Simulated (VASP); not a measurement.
# CF4 in VASP: single point with LDA

Aim: the single point of CF4 with LDA.

Everything below comes from runs of VASP 6.6.1. Logs are shortened: lines on timing, memory, paths and dates and some standing lists are left out, and cuts for length are marked.

### Step 1. The cell of the first run

The cell holds a disordered packing, 40 atoms: a = 8.996 Å, b = 8.996 Å, c = 8.996 Å, α = 90.00°, β = 90.00°, γ = 90.00°.

### Step 2. Single point, LDA

INCAR reads:

```
  PREC = Accurate
  ENCUT = 1010
  EDIFF = 1E-6
  ISMEAR = -1
  SIGMA = 0.05
  LREAL = Auto
  LASPH = True
  NELM = 120
  ALGO = Normal
  ISIF = 2
  LWAVE = False
  LCHARG = True
  GGA = CA
  LELF = True
  LVHAR = True
  NBANDS = 154
  GGA_COMPAT = False
```

KPOINTS reads:

```
Automatic mesh
0
Gamma
  1 1 1
```

POSCAR reads:

```
CF4
1.0
    8.9958830000      0.0000000000      0.0000000000
    0.0000000000      8.9958830000      0.0000000000
    0.0000000000      0.0000000000      8.9958830000
C F
8 32
Direct
    0.3027829508      0.1240234005      0.5293532608
    0.3311070186      0.5427149286      0.8875393333
    0.8661740043      0.5555319028      0.9036800501
   -0.0410409962      0.6803779018      0.4153566693
    0.6910383339      0.3627992939      0.2706571439
    0.4795749344      0.8484992524      0.2486693079
    0.1850624336      0.1029582088      0.9607506011
    0.6472071724      1.0030921923      0.6779545710
    0.3956476535      0.1908539718      0.6268534173
    0.2985365639     -0.0188864173      0.5521859277
    0.1765807759      0.1853514547      0.5468056888
    0.3521499779      0.1382298992      0.3968704351
    0.2386647314      0.6459732747      0.9462106166
    0.3796514472      0.4643457457      0.9965892175
    0.2711573728      0.4618557178      0.7786006110
    0.4403236458      0.6129692883      0.8180408749
    0.9335048044      0.6541436788      0.9937212389
    0.9456214582      0.4325867733      0.9020904340
    0.7283331720      0.5206159306      0.9503124929
    0.8631615151      0.6093231759      0.7677734359
    0.0149512838      0.7431065967      0.5356672602
    0.0690204619      0.6219400586      0.3429457675
   -0.1478676412      0.5882246356      0.4609886545
   -0.1034139728      0.7819577022      0.3259491036
    0.6099567991      0.4849774058      0.2487915861
    0.7181396201      0.3290060575      0.4117216731
    0.6274203433      0.2515039380      0.2041711747
    0.8203419275      0.3800516303      0.1994912562
    0.4851441487      0.7374706852      0.1486235426
    0.5862237203      0.8194303994      0.3470698763
    0.5072653791      0.9821937435      0.1854515004
    0.3551735833      0.8488660869      0.3090302531
    0.2899770929      0.1874079509      1.0153644728
    0.1024579799      0.0563591145      1.0730019499
    0.0997122795      0.1808049304      0.8713096869
    0.2434558120     -0.0124390235      0.8943535615
    0.6789439125      1.1226691143      0.7531556380
    0.5241619972      0.9431203140      0.7337689919
    0.6378584515      1.0248799367      0.5312207818
    0.7572797467      0.9053363633      0.7022656920
```

Potentials or basis: VASP PAW LDA potentials, release 64 (C_h, F_h).

Launch:

```bash
> cat potpaw_LDA.64/C_h/POTCAR potpaw_LDA.64/F_h/POTCAR > POTCAR
> mpirun -np 1 vasp_gam > vasp.out
```

OUTCAR:

```text
PREC = Accurate
   ENCUT = 1010
   EDIFF = 1E-6
   ISMEAR = -1
   LREAL = Auto
   LASPH = True
   NELM = 120
   ISIF = 2
   GGA = CA

 ion  position               nearest neighbor table
   1  0.303  0.124  0.529-  11 1.27  12 1.28  10 1.30   9 1.35
   2  0.331  0.543  0.888-  14 1.28  16 1.32  15 1.33  13 1.35
   3  0.866  0.556  0.904-  20 1.32  18 1.32  17 1.35  19 1.35
   4  0.959  0.680  0.415-  22 1.30  21 1.32  23 1.33  24 1.34
   5  0.691  0.363  0.271-  27 1.30  26 1.33  25 1.33  28 1.34
   6  0.480  0.848  0.249-  32 1.24  30 1.33  29 1.35  31 1.35
   7  0.185  0.103  0.961-  33 1.31  36 1.31  35 1.31  34 1.32
   8  0.647  0.003  0.678-  37 1.30  38 1.33  39 1.34  40 1.34
   9  0.396  0.191  0.627-   1 1.35
  10  0.299  0.981  0.552-   1 1.30
  11  0.177  0.185  0.547-   1 1.27
  12  0.352  0.138  0.397-   1 1.28
  13  0.239  0.646  0.946-   2 1.35
  14  0.380  0.464  0.997-   2 1.28
[... 24 lines left out ...]
  39  0.638  0.025  0.531-   8 1.34
  40  0.757  0.905  0.702-   8 1.34

  LATTYP: Found a simple cubic cell.
 ALAT       =     8.9958830000

  Lattice vectors:

 A1 = (   8.9958830000,   0.0000000000,   0.0000000000)
 A2 = (   0.0000000000,   8.9958830000,   0.0000000000)
 A3 = (   0.0000000000,   0.0000000000,   8.9958830000)

Analysis of symmetry for initial positions (statically):
=====================================================================
 Subroutine PRICEL returns:
 Original cell was already a primitive cell.

 Routine SETGRP: Setting up the symmetry group for a
 simple cubic supercell.

 Subroutine GETGRP returns: Found  1 space group operations
 (whereof  1 operations were pure point group operations)
 out of a pool of 48 trial point group operations.

The static configuration has the point symmetry C_1 .

Analysis of symmetry for dynamics (positions and initial velocities):
=====================================================================
 Subroutine PRICEL returns:
 Original cell was already a primitive cell.

 Routine SETGRP: Setting up the symmetry group for a
 simple cubic supercell.

 Subroutine GETGRP returns: Found  1 space group operations
 (whereof  1 operations were pure point group operations)
 out of a pool of 48 trial point group operations.

The dynamic configuration has the point symmetry C_1 .

 Subroutine INISYM returns: Found  1 space group operations
 (whereof  1 operations are pure point group operations),
 and found     1 'primitive' translations

----------------------------------------------------------------------------------------

                                     Primitive cell

  volume of cell :     728.0000

  direct lattice vectors                    reciprocal lattice vectors
     8.995883000  0.000000000  0.000000000     0.111161962  0.000000000  0.000000000
     0.000000000  8.995883000  0.000000000     0.000000000  0.111161962  0.000000000
     0.000000000  0.000000000  8.995883000     0.000000000  0.000000000  0.111161962

  length of vectors
     8.995883000  8.995883000  8.995883000     0.111161962  0.111161962  0.111161962

  position of ions in fractional coordinates (direct lattice)
     0.302782951  0.124023401  0.529353261
     0.331107019  0.542714929  0.887539333
     0.866174004  0.555531903  0.903680050
     0.958959004  0.680377902  0.415356669
     0.691038334  0.362799294  0.270657144
     0.479574934  0.848499252  0.248669308
[... 32 lines left out ...]
     0.637858452  0.024879937  0.531220782
     0.757279747  0.905336363  0.702265692

  ion indices of the primitive-cell ions
   primitive index   ion index
                 1           1
                 2           2
                 3           3
                 4           4
                 5           5
                 6           6
[... 32 lines left out ...]
                39          39
                40          40

----------------------------------------------------------------------------------------

 KPOINTS: Automatic mesh

Automatic generation of k-mesh.
 Grid dimensions read from file:
 generate k-points for:    1    1    1

 Generating k-lattice:

  Cartesian coordinates                     Fractional coordinates (reciprocal lattice)
     0.111161962  0.000000000  0.000000000     1.000000000  0.000000000  0.000000000
     0.000000000  0.111161962  0.000000000     0.000000000  1.000000000  0.000000000
     0.000000000  0.000000000  0.111161962     0.000000000  0.000000000  1.000000000

  Length of vectors
     0.111161962  0.111161962  0.111161962

  Shift w.r.t. Gamma in fractional coordinates (k-lattice)
     0.000000000  0.000000000  0.000000000

 Subroutine IBZKPT returns following result:
 ===========================================

 Found      1 irreducible k-points:

 Following reciprocal coordinates:
            Coordinates               Weight
  0.000000  0.000000  0.000000      1.000000
   k-points           NKPTS =      1   k-points in BZ     NKDIM =      1   number of bands    NBANDS=    154
   number of dos      NEDOS =    301   number of ions     NIONS =     40
   total plane-waves  NPLWV = 884736
   dimension x,y,z NGX =    96 NGY =   96 NGZ =   96
   dimension x,y,z NGXF=   192 NGYF=  192 NGZF=  192
   ions per type =               8  32
   NGX,Y,Z   is equivalent  to a cutoff of  17.74, 17.74, 17.74 a.u.
   NGXF,Y,Z  is equivalent  to a cutoff of  35.48, 35.48, 35.48 a.u.
 SYSTEM =  unknown system
   PREC   = accura    normal or accurate (medium, high low for compatibility)
   ISTART =      0    job   : 0-new  1-cont  2-samecut
   ICHARG =      2    charge: 1-file 2-atom 10-const
   ISPIN  =      1    spin polarized calculation?
   LNONCOLLINEAR =      F non collinear calculations
   LSORBIT =      F    spin-orbit coupling
   LASPH  =      T    aspherical Exc in radial PAW
   ENCUT  = 1010.0 eV  74.23 Ry    8.62 a.u.  23.31 23.31 23.31*2*pi/ulx,y,z
   NELM   =    120;   NELMIN=  2; NELMDL= -5     # of ELM steps
   EDIFF  = 0.1E-05   stopping-criterion for ELM
   LREAL  =      T    real-space projection
   EDIFFG = 0.1E-04   stopping-criterion for IOM
   NSW    =      0    number of steps for IOM
   IBRION =     -1    ionic relax: 0-MD 1-quasi-New 2-CG
   NFREE  =      0    steps in history (QN), initial steepest desc. (CG)
   ISIF   =      2    stress and relaxation
   ISYM   =      2    0-nonsym 1-usesym 2-fastsym
   POTIM  = 0.5000    time-step for ionic-motion
   TEBEG  =    0.0;   TEEND  =   0.0 temperature during run
   PSTRESS=    0.0 pullay stress
   NELECT =     256.0000    total number of electrons
   NUPDOWN=      -1.0000    fix difference up-down
   EMIN   =  10.00;   EMAX   =-10.00  energy-range for DOS
   EFERMI =   0.00;   METHOD = LEGACY
   ISMEAR =    -1;   SIGMA  =   0.05  broadening in eV -4-tet -1-fermi 0-gaus
   EFERMI_NEDOS =   21; number of points for ismear=-14 and -15
   IALGO  =     38    algorithm
   IMIX   =      4    mixing-type and parameters
     AMIX     =   0.40;   BMIX     =  1.00
     AMIX_MAG =   1.60;   BMIX_MAG =  1.00
  volume/ion in A,a.u.               =      18.20       122.82
  Fermi-wavevector in a.u.,A,eV,Ry     =   1.155521  2.183617 18.166878  1.335228
  Thomas-Fermi vector in A             =   2.292148
   LORBIT       =      0    0 simple, 1 ext, 2 COOP (PROOUT), +10 PAW based schemes
   GGA     = CA    functional components
   LHFCALC =     F    Hartree Fock is set to
   AEXX    =    0.0000 exact exchange contribution
   IVDW    =     0    specifies the selected vdW correction
   LEPSILON=     F    determine dielectric tensor
   LRPA    =     F    only Hartree local field effects (RPA)
 non-spin polarized calculation
  energy-cutoff  :     1010.00
  volume of cell :      728.00
 maximum number of plane-waves:     26462
 NGX is ok and might be reduce to    96
   NGX = 47   NGY = 47   NGZ = 47

 number of electron     256.0000004 magnetization

 Free energy of the ion-electron system (eV)
  ---------------------------------------------------
  ext. energy  EPLUGINS =         0.00000000
  ---------------------------------------------------
  free energy    TOTEN  =      -229.43538535 eV

  energy without entropy =     -229.43538535  energy(sigma->0) =     -229.43538535

 E-fermi :  -4.6075     XC(G=0):  -6.9493

 val. band max:       -5.9180116859   @ k =   0.0000   0.0000   0.0000
 cond. band min:       2.7159422868   @ k =   0.0000   0.0000   0.0000
 fundamental gap:      8.6339539727
 Fermi energy:        -4.6074840321

 k-point     1 :       0.0000    0.0000    0.0000
  band No.  band energies     occupation
      1     -31.1678      2.00000
      2     -30.9044      2.00000
      3     -30.6907      2.00000
      4     -30.5475      2.00000
      5     -30.5063      2.00000
      6     -30.4954      2.00000
[... 132 lines left out ...]
    139       5.9870      0.00000
    140       6.0312      0.00000
 [bands above 140 left out]

------------------------ aborting loop because EDIFF is reached ----------------------------------------

  FORCE on cell =-STRESS in cart. coord.  units (eV):
  Direction    XX          YY          ZZ          XY          YZ          ZX
  --------------------------------------------------------------------------------------
  -------------------------------------------------------------------------------------
  Total        5.6249334      1.5207573     -1.1495637     -0.1096887     -0.1873277     -1.8134333
  in kB       12.3793139      3.3468719     -2.5299518     -0.2414021     -0.4122696     -3.9909912
  external PRESSURE =       4.3987447 kB  Pullay stress =       0.0000000 kB

 VOLUME and BASIS-vectors are now :
 -----------------------------------------------------------------------------
  energy-cutoff  :     1010.00
  volume of cell :      728.00
      direct lattice vectors                 reciprocal lattice vectors
     8.995883000  0.000000000  0.000000000     0.111161962  0.000000000  0.000000000
     0.000000000  8.995883000  0.000000000     0.000000000  0.111161962  0.000000000
     0.000000000  0.000000000  8.995883000     0.000000000  0.000000000  0.111161962

 POSITION                                       TOTAL-FORCE (eV/Angst)
 -----------------------------------------------------------------------------------
      2.72380      1.11570      4.76200         1.546108     -0.188625      1.323796
      2.97860      4.88220      7.98420        -0.136133      1.677811     -1.213063
      7.79200      4.99750      8.12940         0.150426     -0.086055      0.412295
      8.62668      6.12060      3.73650        -0.862092      1.329818      0.353772
      6.21650      3.26370      2.43480         0.956408      0.148519     -0.998184
      4.31420      7.63300      2.23700         3.248214     -0.288712     -1.570616
[... 32 lines left out ...]
      5.73810      0.22382      4.77880        -0.231000      0.337470      1.106880
      6.81240      8.14430      6.31750        -0.116217      0.125941     -0.330780
 -----------------------------------------------------------------------------------
    total drift:                               -0.007203     -0.004990     -0.000310

  FREE ENERGIE OF THE ION-ELECTRON SYSTEM (eV)
  ---------------------------------------------------
  free  energy   TOTEN  =      -229.4353853489 eV

  energy  without entropy=     -229.4353853489  energy(sigma->0) =     -229.43538535
```

Wall time 6.3 min (1 thread of Intel Xeon Platinum 8488C (Sapphire Rapids), shared host); peak memory 0.99 GiB.

Results:

```yaml
Free_energy: -229.4354 eV
Pressure: 0.4 GPa
Largest_force: 3.620 eV/Å
Band_gap_on_the_k_mesh: 8.63 eV
```

Forces in eV/Å, atoms in the order of the input:
```
C    1.546 -0.189  1.324
C   -0.136  1.678 -1.213
C    0.150 -0.086  0.412
C   -0.862  1.330  0.354
C    0.956  0.149 -0.998
C    3.248 -0.289 -1.571
C   -0.529 -0.036  0.839
C    0.575 -1.559  0.362
F    0.058 -0.350 -0.235
F   -0.446 -1.032  1.132
F   -2.178  0.672  0.043
F    0.803  1.142 -2.161
F    0.098 -0.886 -0.886
F    0.410 -0.988  0.525
F   -0.853 -0.178  1.066
F    0.550  0.454  0.522
F   -0.942 -0.596 -0.377
F    0.160 -0.254  0.166
F    0.928  0.758 -0.266
F   -0.376  0.229  0.082
F   -0.062  0.432  0.182
F    0.163 -1.228 -0.424
F    0.703 -0.224 -0.663
F    0.090 -0.232  0.498
F    0.335 -0.500  0.934
F   -0.565  0.630 -0.432
F   -1.069 -0.852  0.041
F    0.345  0.516  0.522
F   -0.019  0.764 -0.221
F   -0.063  0.236 -0.044
F   -0.155 -1.126  0.125
F   -3.057  0.120  1.373
F    0.660  0.449 -0.025
F   -0.312 -0.301  0.294
F    0.068  0.029 -0.556
F    0.156 -0.235 -0.564
F   -0.097  0.819 -0.357
F    0.067  0.272 -0.579
F   -0.231  0.337  1.107
F   -0.116  0.126 -0.331
```

Stress tensor (GPa, compression positive):
```
 1.24 -0.02 -0.40
-0.02  0.33 -0.04
-0.40 -0.04 -0.25
```

Caveat: the k points lie up to 0.70 Å⁻¹ apart; the atoms stand as in a frame of molecular dynamics.
